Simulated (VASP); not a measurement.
A run of VASP 6.6.1:

The input INCAR:

```
SYSTEM = In3GaP4
ALGO = Normal ; EDIFF = 1E-7
EDIFFG = -0.01 ; ENCUT = 600
GGA = PE ; IBRION = 2
ISIF = 3 ; ISMEAR = 0
LASPH = .True. ; LCHARG = .False.
LREAL = .False. ; LWAVE = .False.
NELM = 60 ; NSW = 100
PREC = Accurate ; SIGMA = 0.1
```

Contents of KPOINTS:

```
k-points
0
Gamma
  8 8 8
  0 0 0
```

The input POSCAR:

```
In3GaP4
1.0
    5.4639382800      0.0000000000      0.0000000000
    0.0000000000      5.4639382800      0.0000000000
    0.0000000000      0.0000000000      5.4639382800
In Ga P
3 1 4
Direct
    0.0000000000      0.0000000000      0.5000000000
    0.5000000000      0.0000000000      0.0000000000
    0.0000000000      0.5000000000      0.0000000000
    0.5000000000      0.5000000000      0.5000000000
    0.5000000000      0.5000000000      0.0000000000
    0.0000000000      0.5000000000      0.5000000000
    0.5000000000      0.0000000000      0.5000000000
    0.0000000000      0.0000000000      0.0000000000
```

Potentials or basis: VASP PAW PBE potentials, release 64 (In_d, Ga_d, P).

Command:

```sh
$ cat potpaw_PBE.64/In_d/POTCAR potpaw_PBE.64/Ga_d/POTCAR potpaw_PBE.64/P/POTCAR > POTCAR
$ mpirun -np 1 vasp_std > vasp.out
```

Hardware: 1 thread of Intel Xeon 8259CL, on a shared host.

Estimate the wall time of this run.

Run time: 17 min on 1 thread of Intel Xeon 8259CL, on a shared host, peak memory 0.52 GiB. Counts: scf iterations 24, k points 35, ion steps 2.
